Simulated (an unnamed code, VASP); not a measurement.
# SiO2 in VASP and in the unnamed code

```
Si O
1.0
    -4.84139    4.84139    4.84139
     4.84139   -4.84139    4.84139
     4.84139    4.84139   -4.84139
Si O
8 16
Direct
  0.31409 0.31409 0.31409
  0.00000 0.31409 0.00000
  0.00000 0.00000 0.31409
  0.31409 0.00000 0.00000
  0.00000 0.00000 0.68591
  0.68591 0.00000 0.00000
  0.00000 0.68591 0.00000
  0.68591 0.68591 0.68591
  0.50000 0.50000 0.50000
  0.00000 0.50000 0.00000
  0.00000 0.00000 0.50000
  0.50000 0.00000 0.00000
  0.19192 0.19192 0.38384
  0.19192 0.38384 0.19192
  0.80808 0.00000 0.19192
  0.00000 0.80808 0.19192
  0.38384 0.19192 0.19192
  0.19192 0.80808 0.00000
  0.80808 0.19192 0.00000
  0.19192 0.00000 0.80808
  0.61616 0.80808 0.80808
  0.80808 0.61616 0.80808
  0.00000 0.19192 0.80808
  0.80808 0.80808 0.61616
```

Alike in both runs: functional r2SCAN; k mesh 4 × 4 × 4; occupations gaussian, width 0.02 eV; no spin polarisation.

The unnamed code relaxed the structure, and its values are those at the end. VASP's run is a single point on that final structure, the one shown.

|  | VASP | unnamed code |
| --- | --- | --- |
| version | VASP 6.6.1 | unnamed code |
| potentials or method | VASP PAW PBE potentials, release 64 (Si, O) | scalar-relativistic, plane waves, PAW |
| plane-wave cutoff (eV) | 520 | 500 |
| valence electrons in the cell | 128 | 128 |

|  | VASP | unnamed code | unnamed code less VASP |
| --- | --- | --- | --- |
| gap on the k mesh at the Fermi level (eV) | 6.24 | 6.26 | +0.018 |
| least direct gap on the mesh (eV) | 6.24 | 6.26 | +0.018 |
| pressure (GPa) | 7.2 | 7.0 | -0.16 |
| rms of the force components (eV/Å) | 0.036 | 0.000 | -0.0359 |

VASP's potentials were made for PBE, not for r2SCAN. The unnamed code's warnings: stress scf threshold loose.

How long it took:

|  | VASP | unnamed code |
| --- | --- | --- |
| wall time | not given | 108 s |
| run on | 1 core | 4 threads |
| processor | Intel Xeon 6975P-C (Granite Rapids) | Intel Xeon at 2.5 GHz (Skylake/Cascade Lake) |
| launch command | `mpirun -np 1 vasp_std > vasp.out` | `dft run input.yaml --threads 4 --pin off --max-ram 10240MiB --backend cpu --events-out ev --progress --plain --runs-dir out` |

Each time is that of a single run on a shared host, so it is rough. The unnamed code's time covers its whole relaxation, of 4 steps. The unnamed code was a development build. These times show the scale of the cost.
